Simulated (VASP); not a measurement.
Write the native input for VASP 6.6.1 that does the following.

```yaml
Task: single point
Functional: r2SCAN
Potentials_or_basis: VASP PAW PBE potentials, release 64 (La, Cu)
Cutoff: 520 eV
k_mesh: 5 × 5 × 5
Occupations: fermi-dirac, width 0.08 eV
Spin: no spin polarisation
Dipole_correction: no
Further_INCAR_settings: ALGO = Normal; EDIFF = 1e-07; NBANDS = 24
```

The system is LaCu2.

```
CELL_PARAMETERS angstrom
4.34500 0.00000 0.00000
-2.17250 3.76288 0.00000
0.00000 0.00000 3.81900
ATOMIC_POSITIONS crystal
La 0.00179 0.00465 0.00255
Cu 0.33511 0.67037 0.49939
Cu 0.66098 0.31946 0.49504
```

These files were run (other wordings do the same):

POSCAR

```
LaCu2
1.0
    4.3450000000      0.0000000000      0.0000000000
   -2.1725000000      3.7628803794      0.0000000000
    0.0000000000      0.0000000000      3.8190000000
La Cu
1 2
Direct
    0.0017900896      0.0046517556      0.0025459544
    0.3351054496      0.6703697024      0.4993906782
    0.6609813640      0.3194619225      0.4950442524
```

INCAR.step1

```
SYSTEM = LaCu2
  PREC = Accurate
  ENCUT = 520
  ISMEAR = -1
  SIGMA = 0.08
  LREAL = .FALSE.
  LASPH = .TRUE.
  NELM = 100
  NBANDS = 24
  GGA = PE
  ALGO = Normal
  EDIFF = 1E-4
  LWAVE = .TRUE.
  LCHARG = .FALSE.
```

INCAR.step2

```
SYSTEM = LaCu2
  PREC = Accurate
  ENCUT = 520
  EDIFF = 1E-7
  ISMEAR = -1
  SIGMA = 0.08
  LREAL = .FALSE.
  LASPH = .TRUE.
  NELM = 100
  ALGO = Normal
  ISIF = 2
  LWAVE = .FALSE.
  LCHARG = .FALSE.
  METAGGA = R2SCAN
  LMIXTAU = .TRUE.
  NBANDS = 24
  ISTART = 1
```

KPOINTS

```
Automatic mesh
0
G
  5 5 5
  0 0 0
```

Potentials or basis: VASP PAW PBE potentials, release 64 (La, Cu).

The run is started by

```sh
$ cat potpaw_PBE.64/La/POTCAR potpaw_PBE.64/Cu/POTCAR > POTCAR
$ cp INCAR.step1 INCAR
$ mpirun -np 1 vasp_std > vasp.out
$ cp INCAR.step2 INCAR
$ mpirun -np 1 vasp_std > vasp.out
```

It gave:

```
Pressure      : -0.8 GPa
Largest force : 0.327 eV/Å
```

Caveat: the PAW data sets were made with another functional, which shifts forces and pressure a little.

Wall time 2.7 min on 1 thread of Intel(R) Xeon(R) 6975P-C (Granite Rapids), on a shared host, peak memory 0.25 GiB.
